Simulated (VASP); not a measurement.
# Lu (P6_3/mmc) in VASP: single point with PBEsol

Aim: the single point of Lu with PBEsol.

Everything below comes from runs of VASP 6.6.1. Logs are shortened: lines on timing, memory, paths and dates and some standing lists are left out, and cuts for length are marked.

### 1 The cell of the first run

The structure is hexagonal, space group P6_3/mmc (No. 194). The conventional cell has a = 3.436 Å, b = 3.436 Å, c = 5.297 Å, α = 90.00°, β = 90.00°, γ = 120.00°. Lu (site symmetry -6m2) has 12 Lu at 3.31 to 3.44 Å within 4.4 Å.

### 2 Single point, PBEsol

The input, INCAR:

```
PREC = Accurate
ENCUT = 600
EDIFF = 1E-6
ISMEAR = 1
SIGMA = 0.1
LREAL = False
LASPH = True
NELM = 120
ALGO = Normal
ISIF = 2
LWAVE = False
LCHARG = False
GGA = PS
NBANDS = 32
GGA_COMPAT = False
```

The input, KPOINTS:

```
regular mesh
0
Gamma
  8 8 4
```

The input, POSCAR:

```
Lu
1.0
    3.4363552831      0.0000000000      0.0000000000
   -1.7181776415      2.9759709716      0.0000000000
    0.0000000000      0.0000000000      5.2965951097
Lu
2
Direct
    0.3333333333      0.6666666667      0.2500000000
    0.6666666667      0.3333333333      0.7500000000
```

Potentials or basis: VASP PAW PBE potentials, release 64 (Lu).

Command:

```console
cat potpaw_PBE.64/Lu/POTCAR > POTCAR
mpirun -np 1 vasp_std > vasp.out
```

OUTCAR:

```text
PREC = Accurate
   ENCUT = 600
   EDIFF = 1E-6
   ISMEAR = 1
   LREAL = False
   LASPH = True
   NELM = 120
   ISIF = 2
   GGA = PS

 ion  position               nearest neighbor table
   1  0.333  0.667  0.250-   2 3.31   2 3.31   2 3.31   2 3.31   2 3.31   2 3.31
   2  0.667  0.333  0.750-   1 3.31   1 3.31   1 3.31   1 3.31   1 3.31   1 3.31

  LATTYP: Found a hexagonal cell.
 ALAT       =     3.4363552831
 C/A-ratio  =     1.5413409480

  Lattice vectors:

 A1 = (   3.4363552831,   0.0000000000,   0.0000000000)
 A2 = (  -1.7181776415,   2.9759709716,   0.0000000000)
 A3 = (   0.0000000000,   0.0000000000,   5.2965951097)

Analysis of symmetry for initial positions (statically):
=====================================================================
 Subroutine PRICEL returns:
 Original cell was already a primitive cell.

 Routine SETGRP: Setting up the symmetry group for a
 hexagonal supercell.

 Subroutine GETGRP returns: Found 24 space group operations
 (whereof 12 operations were pure point group operations)
 out of a pool of 24 trial point group operations.

The static configuration has the point symmetry D_3d.
 The point group associated with its full space group is D_6h.

Analysis of symmetry for dynamics (positions and initial velocities):
=====================================================================
 Subroutine PRICEL returns:
 Original cell was already a primitive cell.

 Routine SETGRP: Setting up the symmetry group for a
 hexagonal supercell.

 Subroutine GETGRP returns: Found 24 space group operations
 (whereof 12 operations were pure point group operations)
 out of a pool of 24 trial point group operations.

The dynamic configuration has the point symmetry D_3d.
 The point group associated with its full space group is D_6h.

 Subroutine INISYM returns: Found 24 space group operations
 (whereof 12 operations are pure point group operations),
 and found     1 'primitive' translations

----------------------------------------------------------------------------------------

                                     Primitive cell

  volume of cell :      54.1656

  direct lattice vectors                    reciprocal lattice vectors
     3.436355283  0.000000000  0.000000000     0.291005998  0.168012392  0.000000000
    -1.718177642  2.975970972  0.000000000     0.000000000  0.336024783  0.000000000
     0.000000000  0.000000000  5.296595110     0.000000000  0.000000000  0.188800537

  length of vectors
     3.436355283  3.436355283  5.296595110     0.336024783  0.336024783  0.188800537

  position of ions in fractional coordinates (direct lattice)
     0.333333333  0.666666667  0.250000000
     0.666666667  0.333333333  0.750000000

  ion indices of the primitive-cell ions
   primitive index   ion index
                 1           1
                 2           2

----------------------------------------------------------------------------------------

 KPOINTS: regular mesh

Automatic generation of k-mesh.
 Grid dimensions read from file:
 generate k-points for:    8    8    4

 Generating k-lattice:

  Cartesian coordinates                     Fractional coordinates (reciprocal lattice)
     0.036375750  0.021001549  0.000000000     0.125000000  0.000000000  0.000000000
     0.000000000  0.042003098  0.000000000     0.000000000  0.125000000  0.000000000
     0.000000000  0.000000000  0.047200134     0.000000000  0.000000000  0.250000000

  Length of vectors
     0.042003098  0.042003098  0.047200134

  Shift w.r.t. Gamma in fractional coordinates (k-lattice)
     0.000000000  0.000000000  0.000000000

 Subroutine IBZKPT returns following result:
 ===========================================

 Found     30 irreducible k-points:

 Following reciprocal coordinates:
            Coordinates               Weight
  0.000000  0.000000  0.000000      1.000000
  0.125000 -0.000000  0.000000      6.000000
  0.250000 -0.000000  0.000000      6.000000
  0.375000 -0.000000  0.000000      6.000000
  0.500000 -0.000000  0.000000      3.000000
  0.125000  0.125000  0.000000      6.000000
[... 16 lines left out ...]
  0.250000 -0.000000  0.500000      6.000000
  0.375000 -0.000000  0.500000      6.000000
 [... further k-points ...]
   k-points           NKPTS =     30   k-points in BZ     NKDIM =     30   number of bands    NBANDS=     32
   number of dos      NEDOS =    301   number of ions     NIONS =      2
   total plane-waves  NPLWV =  32928
   dimension x,y,z NGX =    28 NGY =   28 NGZ =   42
   dimension x,y,z NGXF=    56 NGYF=   56 NGZF=   84
   ions per type =               2
   NGX,Y,Z   is equivalent  to a cutoff of  13.55, 13.55, 13.18 a.u.
   NGXF,Y,Z  is equivalent  to a cutoff of  27.09, 27.09, 26.37 a.u.
 SYSTEM =  unknown system
   PREC   = accura    normal or accurate (medium, high low for compatibility)
   ISTART =      0    job   : 0-new  1-cont  2-samecut
   ICHARG =      2    charge: 1-file 2-atom 10-const
   ISPIN  =      1    spin polarized calculation?
   LNONCOLLINEAR =      F non collinear calculations
   LSORBIT =      F    spin-orbit coupling
   LASPH  =      T    aspherical Exc in radial PAW
   ENCUT  =  600.0 eV  44.10 Ry    6.64 a.u.   6.86  6.86 10.58*2*pi/ulx,y,z
   NELM   =    120;   NELMIN=  2; NELMDL= -5     # of ELM steps
   EDIFF  = 0.1E-05   stopping-criterion for ELM
   LREAL  =      F    real-space projection
   EDIFFG = 0.1E-04   stopping-criterion for IOM
   NSW    =      0    number of steps for IOM
   IBRION =     -1    ionic relax: 0-MD 1-quasi-New 2-CG
   NFREE  =      0    steps in history (QN), initial steepest desc. (CG)
   ISIF   =      2    stress and relaxation
   ISYM   =      2    0-nonsym 1-usesym 2-fastsym
   POTIM  = 0.5000    time-step for ionic-motion
   TEBEG  =    0.0;   TEEND  =   0.0 temperature during run
   PSTRESS=    0.0 pullay stress
   NELECT =      50.0000    total number of electrons
   NUPDOWN=      -1.0000    fix difference up-down
   EMIN   =  10.00;   EMAX   =-10.00  energy-range for DOS
   EFERMI =   0.00;   METHOD = LEGACY
   ISMEAR =     1;   SIGMA  =   0.10  broadening in eV -4-tet -1-fermi 0-gaus
   EFERMI_NEDOS =   21; number of points for ismear=-14 and -15
   IALGO  =     38    algorithm
   IMIX   =      4    mixing-type and parameters
     AMIX     =   0.40;   BMIX     =  1.00
     AMIX_MAG =   1.60;   BMIX_MAG =  1.00
  volume/ion in A,a.u.               =      27.08       182.76
  Fermi-wavevector in a.u.,A,eV,Ry     =   1.594007  3.012237 34.570492  2.540859
  Thomas-Fermi vector in A             =   2.692149
   LORBIT       =      0    0 simple, 1 ext, 2 COOP (PROOUT), +10 PAW based schemes
   GGA     = PS    functional components
   LHFCALC =     F    Hartree Fock is set to
   AEXX    =    0.0000 exact exchange contribution
   IVDW    =     0    specifies the selected vdW correction
   LEPSILON=     F    determine dielectric tensor
   LRPA    =     F    only Hartree local field effects (RPA)
 non-spin polarized calculation
 Methfessel and Paxton  Order N= 1 SIGMA  =   0.10
  energy-cutoff  :      600.00
  volume of cell :       54.17
 maximum number of plane-waves:      1830
 NGX is ok and might be reduce to    28

 number of electron      50.0000014 magnetization

 Free energy of the ion-electron system (eV)
  ---------------------------------------------------
  ext. energy  EPLUGINS =         0.00000000
  ---------------------------------------------------
  free energy    TOTEN  =        -9.90547793 eV

  energy without entropy =       -9.90704749  energy(sigma->0) =       -9.90600111

 E-fermi :   2.3553     XC(G=0): -11.1323

 val. band max:        2.3422695154   @ k =   0.1250   0.1250   0.2500
 cond. band min:       2.4085920400   @ k =   0.3750   0.2500   0.5000
 fundamental gap:      0.0663225246
 Fermi energy:         2.3552601863

 k-point     1 :       0.0000    0.0000    0.0000
  band No.  band energies     occupation
      1     -53.6654      2.00000
      2     -53.6124      2.00000
      3     -24.7056      2.00000
      4     -24.1633      2.00000
      5     -24.1633      2.00000
      6     -24.0488      2.00000
[... 24 lines left out ...]
     31       5.8605      0.00000
     32       5.8605      0.00000

 k-point     2 :       0.1250   -0.0000    0.0000
  band No.  band energies     occupation
      1     -53.6605      2.00000
      2     -53.6111      2.00000
      3     -24.6739      2.00000
      4     -24.2228      2.00000
      5     -24.1843      2.00000
      6     -24.1119      2.00000
[... 24 lines left out ...]
     31       5.7302      0.00000
     32       5.7530      0.00000

 k-point     3 :       0.2500   -0.0000    0.0000
  band No.  band energies     occupation
      1     -53.6480      2.00000
      2     -53.6086      2.00000
      3     -24.5883      2.00000
      4     -24.3672      2.00000
      5     -24.2567      2.00000
      6     -24.2321      2.00000
[... 24 lines left out ...]
     31       6.6267      0.00000
     32       6.7703      0.00000

 k-point     4 :       0.3750   -0.0000    0.0000
  band No.  band energies     occupation
      1     -53.6338      2.00000
      2     -53.6078      2.00000
      3     -24.5124      2.00000
      4     -24.4779      2.00000
      5     -24.3925      2.00000
      6     -24.2773      2.00000
[... 24 lines left out ...]
     31       7.8823      0.00000
     32       8.1539      0.00000

 k-point     5 :       0.5000   -0.0000    0.0000
  band No.  band energies     occupation
      1     -53.6264      2.00000
      2     -53.6090      2.00000
      3     -24.5724      2.00000
      4     -24.4466      2.00000
      5     -24.4123      2.00000
      6     -24.2955      2.00000
[... 584 lines left out ...]
     31       8.0144      0.00000
     32       8.0144      0.00000

 k-point    22 :       0.1250   -0.0000    0.5000
  band No.  band energies     occupation
      1     -53.6358      2.00000
      2     -53.6358      2.00000
      3     -24.3835      2.00000
      4     -24.3835      2.00000
      5     -24.1337      2.00000
      6     -24.1337      2.00000
[... 24 lines left out ...]
     31       7.9286      0.00000
     32       7.9995      0.00000

 k-point    23 :       0.2500   -0.0000    0.5000
  band No.  band energies     occupation
      1     -53.6283      2.00000
      2     -53.6283      2.00000
      3     -24.4718      2.00000
      4     -24.4718      2.00000
      5     -24.1653      2.00000
      6     -24.1653      2.00000
[... 24 lines left out ...]
     31       7.9319      0.00000
     32       7.9325      0.00000

 k-point    24 :       0.3750   -0.0000    0.5000
  band No.  band energies     occupation
      1     -53.6208      2.00000
      2     -53.6208      2.00000
      3     -24.5850      2.00000
      4     -24.5850      2.00000
      5     -24.1885      2.00000
      6     -24.1885      2.00000
[... 24 lines left out ...]
     31       8.4640      0.00000
     32       8.4724      0.00000

 [... further k-points ...]

------------------------ aborting loop because EDIFF is reached ----------------------------------------

  FORCE on cell =-STRESS in cart. coord.  units (eV):
  Direction    XX          YY          ZZ          XY          YZ          ZX
  --------------------------------------------------------------------------------------
  -------------------------------------------------------------------------------------
  Total        0.3279144      0.3279144      0.3233025      0.0000000      0.0000000     -0.0000000
  in kB        9.6994588      9.6994588      9.5630446      0.0000000      0.0000000     -0.0000000
  external PRESSURE =       9.6539874 kB  Pullay stress =       0.0000000 kB

 VOLUME and BASIS-vectors are now :
 -----------------------------------------------------------------------------
  energy-cutoff  :      600.00
  volume of cell :       54.17
      direct lattice vectors                 reciprocal lattice vectors
     3.436355283  0.000000000  0.000000000     0.291005998  0.168012392  0.000000000
    -1.718177642  2.975970972  0.000000000     0.000000000  0.336024783  0.000000000
     0.000000000  0.000000000  5.296595110     0.000000000  0.000000000  0.188800537

 POSITION                                       TOTAL-FORCE (eV/Angst)
 -----------------------------------------------------------------------------------
     -0.00000      1.98398      1.32415        -0.000000      0.000000      0.000000
      1.71818      0.99199      3.97245         0.000000     -0.000000      0.000000
 -----------------------------------------------------------------------------------
    total drift:                               -0.000000      0.000000     -0.000000

  FREE ENERGIE OF THE ION-ELECTRON SYSTEM (eV)
  ---------------------------------------------------
  free  energy   TOTEN  =        -9.9054779277 eV

  energy  without entropy=       -9.9070474858  energy(sigma->0) =       -9.90600111
```

Run time: 46 s. Hardware: 1 thread of Intel Xeon (Emerald Rapids), shared host; peak memory 0.21 GiB.

Results:

* Free energy: -9.9055 eV
* Pressure: 1.0 GPa
* Band gap on the k mesh: zero (bands 25 and 26 overlap by 2.00 eV)

Levels at points of the mesh, in eV from the Fermi level:
```tsv
k point	band 21	band 22	band 23	band 24	band 25	band 26	band 27	band 28
(0.00, 0.00, 0.00)	-4.72	-4.70	-4.70	-2.49	1.04	2.20	2.20	2.81
(0.50, 0.00, 0.00)	-4.72	-4.70	-2.41	-1.52	-0.93	-0.30	1.80	1.80
(0.00, 0.00, 0.50)	-4.70	-4.70	-4.39	-4.39	1.31	1.31	2.07	2.07
(0.50, 0.00, 0.50)	-4.72	-4.72	-2.23	-2.23	0.14	0.14	1.55	1.55
```

Caveat: the PAW data sets were made with another functional, which shifts forces and pressure a little; spin-orbit coupling is left out, which moves the levels of the heavy elements.

The gap in the log of VASP goes by the Fermi energy; the results here count the filled bands.